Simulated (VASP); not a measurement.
Input of a VASP 6.6.1 run:

Contents of INCAR:

```
PREC = Accurate
ENCUT = 600
EDIFF = 1E-6
ISMEAR = 0
SIGMA = 0.1
LREAL = F
LASPH = T
NELM = 100
ALGO = Normal
ISIF = 3
LWAVE = F
LCHARG = F
GGA = PE
IBRION = 2
NSW = 100
EDIFFG = -0.01
```

KPOINTS

```
regular mesh
0
Gamma
  12 12 4
```

POSCAR

```
GeCl5
1.0
    4.6195111538      0.0000000000      0.0000000000
   -2.3097555769      4.0006140123      0.0000000000
    0.0000000000      0.0000000000     10.3876471408
Ge Cl
1 5
Direct
    0.0000000000      0.0000000000      0.0000000000
    0.0000000000      0.0000000000      0.5000000000
    0.3333333333      0.6666666667      0.5000000000
    0.0000000000      0.0000000000      0.7834285891
    0.0000000000      0.0000000000      0.2165714109
    0.3333333333      0.6666666667      0.0000000000
```

Potentials or basis: VASP PAW PBE potentials, release 64 (Ge_d, Cl).

Run with:

```bash
$ cat potpaw_PBE.64/Ge_d/POTCAR potpaw_PBE.64/Cl/POTCAR > POTCAR
$ mpirun -np 1 vasp_std > vasp.out
```

Estimate the relaxed cell.

a = 4.606 Å, b = 4.606 Å, c = 10.602 Å, α = 90.00°, β = 90.00°, γ = 120.00°.

Predict the relaxed volume.

32.46 Å³/atom.

Predict the space group after relaxing (to 0.1 Å).

P-6m2 (No. 187).

What does it give for the band gap on the k mesh?

Zero (an odd number of electrons rules out a gap without spin polarisation).

The path:
```
step  energy change (eV)  largest force (eV/Å)  pressure (GPa)  volume (Å³)
   1              0.0000                0.0487            0.04       191.97
   2             -0.0003                0.0429            0.03       192.18
   3             -0.0010                0.0236            0.01       192.82
   4             -0.0015                0.0158           -0.03       194.10
   5             -0.0017                0.0093           -0.05       194.22
   6             -0.0023                0.0088           -0.07       194.56
   7             -0.0027                0.0445           -0.12       195.26
   8             -0.0032                0.0262           -0.06       195.04
   9             -0.0034                0.0118           -0.02       194.88
  10             -0.0033                0.0169            0.07       194.55
  11             -0.0034                0.0017            0.01       194.76
```

Caveat: this functional lacks dispersion, which binds layers or chains, so the pressure and a relaxed spacing across them are unreliable; an odd number of electrons without spin polarisation forces a metal; a magnetic or distorted state may lie lower.

The PBE cell relaxation behind this (6 atoms in its input) took 80 min of wall time on one MPI rank of AMD EPYC 7R13. The host was shared, so the time is rough.
